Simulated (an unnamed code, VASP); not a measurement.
TiAl: VASP beside the unnamed code

```
Ti Al
1.0
     2.51587   -2.51656    0.00000
     2.51587    2.51656    0.00000
     0.00000    0.00000    7.03530
Ti Al
2 2
Direct
  0.00000 0.00000 0.35865
  0.00000 0.00000 0.64135
  0.50000 0.50000 0.00000
  0.00000 0.00000 0.00000
```

Alike in both runs: functional PBE; k mesh 6 × 6 × 4; occupations gaussian, width 0.1 eV; no spin polarisation.

The unnamed code relaxed the structure, and its values are those at the end. VASP's run is a single point on that final structure, the one shown.

```csv
,VASP,unnamed code
version,VASP 6.6.1,unnamed code
potentials or method,"VASP PAW PBE potentials, release 64 (Ti_sv, Al)","scalar-relativistic, plane waves, PAW"
plane-wave cutoff (eV),520,420
valence electrons in the cell,30,30
```

```csv
,VASP,unnamed code,unnamed code less VASP
gap on the k mesh at the Fermi level (eV),none,none,-
pressure (GPa),0.5,0.0,-0.50
rms of the force components (eV/Å),0.202,0.001,-0.2012
```

A gap of «none» marks a metal or a gap that the smearing closes. One of these differences is far larger than is usual between the two programs; its cause wasn't traced.

Time and hardware:

- unnamed code: 60 s of wall time on 1 thread of an Intel Xeon at 2.7 GHz, started by `dft run input.yaml --threads 1 --pin off --max-ram 2560MiB --backend cpu --events-out ev --progress --plain --runs-dir out`.

Each run was timed once on a shared host, so it is rough. The unnamed code's time covers its whole relaxation, of 10 steps. The unnamed code was a development build. These times show the scale of the cost.
